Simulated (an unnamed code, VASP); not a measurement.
**One calculation of ZrH, two programs**

```
CELL_PARAMETERS angstrom
3.24279 0.00000 0.00000
0.00000 3.24279 0.00000
0.00000 0.00000 4.94800
ATOMIC_POSITIONS crystal
Zr 0.00000 0.50000 0.00000
Zr 0.50000 0.00000 0.50000
H 0.00000 0.00000 0.75000
H 0.00000 0.00000 0.25000
```

Alike in both runs: task electric field gradients; functional PBEsol; k mesh 9 × 9 × 6; occupations fermi-dirac, width 0.02 eV; no spin polarisation.

|  | VASP | unnamed code |
| --- | --- | --- |
| version | VASP 6.6.1 | unnamed code |
| potentials or method | VASP PAW PBE potentials, release 64 (Zr_sv, H), cutoff 520 eV | all-electron PAW with datasets made for the crystal, scalar-relativistic |

```tsv
	VASP	unnamed code	unnamed code less VASP
pressure (GPa)	-2.5	-2.6	-0.02
traceless stress, the component that is largest in VASP (GPa)	1.05	1.05	+0.002
size of Vzz on the site where it differs most (V/Å²)	78.5	75.4	-3.06
```

VASP's potentials were made for PBE, not for PBEsol. The unnamed code ran all-electron here, and VASP with PAW potentials.

Run times:

|  | VASP | unnamed code |
| --- | --- | --- |
| wall time | not given | 26 s |
| run on | 1 core | 1 thread |
| processor | AMD EPYC 9R14 (Zen 4) | Intel Xeon Platinum 8259CL (Skylake/Cascade Lake) |
| launch command | `mpirun -np 1 vasp_std > vasp.out` | `dft run input.yaml --threads 1 --pin off --max-ram 4096MiB --backend cpu --events-out ev --progress --plain --runs-dir out` |

Each run was timed once on a shared host, so it is rough. A run may also have computed things that aren't shown. The unnamed code was a development build.
